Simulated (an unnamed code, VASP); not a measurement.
KNaHCl: VASP beside the unnamed code

```
K Na H Cl
1.0
     4.35795    0.00000    0.00000
    -2.17898    3.77410    0.00000
     0.00000    0.00000    6.69270
K Na H Cl
1 1 1 1
Direct
  0.66667 0.33333 0.49749
  0.00000 0.00000 0.09098
  0.33333 0.66667 0.36702
  0.66667 0.33333 0.94881
```

Change from the starting cell: species swapped into the SrGaGeH type (P3m1, No. 156).

Alike in both runs: functional PBE; k mesh 4 × 4 × 3; occupations gaussian, width 0.15 eV; no spin polarisation.

The unnamed code relaxed the structure, and its values are those at the end. VASP's run is a single point on that final structure, the one shown.

```csv
,VASP,unnamed code
version,VASP 6.6.1,unnamed code
potentials or method,"VASP PAW PBE potentials, release 64 (K_sv, Na_pv, H, Cl), cutoff 500 eV","scalar-relativistic, plane waves, PAW"
valence electrons in the cell,24,26
```

|  | VASP | unnamed code | unnamed code less VASP |
| --- | --- | --- | --- |
| gap on the k mesh at the Fermi level (eV) | 3.60 | 3.60 | -0.001 |
| least direct gap on the mesh (eV) | 3.78 | 3.78 | +0.001 |
| pressure (GPa) | 0.2 | 0.2 | +0.03 |
| rms of the force components (eV/Å) | 0.020 | 0.020 | +0.0003 |

VASP's potentials hold 24 valence electrons a cell and the unnamed code's 26, so a difference there can come from the potentials and not from the codes.

Time and hardware:

- unnamed code: 20 s of wall time on 1 thread of an Arm Neoverse V1, started by `dft run input.yaml --threads 1 --pin off --max-ram 2560MiB --backend cpu --events-out ev --progress --plain --runs-dir out`.

Each run was timed once on a shared host, so it is rough. The unnamed code's time covers its whole relaxation, of 9 steps. The unnamed code was a development build.
